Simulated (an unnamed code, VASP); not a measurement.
**Two plane-wave programs on BN**

```
CELL_PARAMETERS angstrom
2.50818 0.00000 0.00000
-1.25409 2.17215 0.00000
0.00000 0.00000 17.50000
ATOMIC_POSITIONS crystal
B 0.33333 0.66667 0.25714
N 0.66667 0.33333 0.25714
```

Alike in both runs: task single point; functional PBE; dispersion D3(BJ); k mesh 12 × 12 × 1; occupations gaussian, width 0.05 eV; no spin polarisation.

|  | VASP | unnamed code |
| --- | --- | --- |
| version | VASP 6.6.1 | unnamed code |
| potentials or method | VASP PAW PBE potentials, release 64 (B, N), cutoff 520 eV | scalar-relativistic, plane waves, PAW |
| valence electrons in the cell | 8 | 8 |

|  | VASP | unnamed code | unnamed code less VASP |
| --- | --- | --- | --- |
| gap on the k mesh at the Fermi level (eV) | 4.67 | 4.67 | -0.001 |
| least direct gap on the mesh (eV) | 4.67 | 4.67 | -0.001 |

How long it took:

|  | VASP | unnamed code |
| --- | --- | --- |
| wall time | not given | 2.5 s |
| run on | 1 core | 1 thread |
| processor | Intel Xeon 6975P-C (Granite Rapids) | Arm Neoverse V1 |
| launch command | `mpirun -np 1 vasp_std > vasp.out` | `dft run input.yaml --threads 1 --pin off --max-ram 3072MiB --backend cpu --events-out ev --progress --plain --runs-dir out` |

Each time is that of a single run on a shared host, so it is rough. A time includes anything else that the run computed. The unnamed code was a development build.
